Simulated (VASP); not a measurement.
Wanted: the native input for a VASP 6.6.1 run.

| Quantity | Value |
| --- | --- |
| Task | single point |
| Functional | PBEsol |
| Dispersion | D3(BJ) |
| Potentials or basis | VASP PAW PBE potentials, release 64 (C) |
| Cutoff | 520 eV |
| k mesh | 15 × 15 × 1 |
| Occupations | gaussian, width 0.04 eV |
| Spin | no spin polarisation |
| Dipole correction | yes |
| Further INCAR settings | ALGO = Normal; EDIFF = 1e-06; NBANDS = 11; NELMDL = -8 |

The structure of C lies in POSCAR:

```
C
1.0
    2.4585559945      0.0000000000      0.0000000000
   -1.2292779972      2.1291719478      0.0000000000
    0.0000000000      0.0000000000     20.9531127772
C
2
Direct
    0.3333333333      0.6666666667      0.6731440003
    1.0000000000      0.0000000000      0.6732077415
```

One way to write it, as run:

INCAR

```
SYSTEM = C
PREC = Accurate
ENCUT = 520
EDIFF = 1E-6
ISMEAR = 0
SIGMA = 0.04
LREAL = .FALSE.
LASPH = .TRUE.
NELM = 120
ALGO = Normal
ISIF = 2
LWAVE = .FALSE.
LCHARG = .FALSE.
LDIPOL = .TRUE.
IDIPOL = 3
DIPOL = 0.5 0.5 0.673
GGA = PS
IVDW = 12
NBANDS = 11
GGA_COMPAT = .FALSE.
NELMDL = -8
```

KPOINTS

```
Automatic mesh
0
G
  15 15 1
  0 0 0
```

Potentials or basis: VASP PAW PBE potentials, release 64 (C).

Run with:

```sh
$ cat potpaw_PBE.64/C/POTCAR > POTCAR
$ mpirun -np 1 vasp_std > vasp.out
```

It gave:

| Item | Value |
| --- | --- |
| Largest force | 0.023 eV/Å |
| Band gap on the k mesh | zero (filled and empty bands touch) |
| Dispersion energy per atom | -0.049 eV |

Caveat: the PAW data sets were made with another functional, which shifts forces and pressure a little.

It took 42 s on 1 thread of Intel Xeon 8481C, on a shared host, peak memory 0.22 GiB.
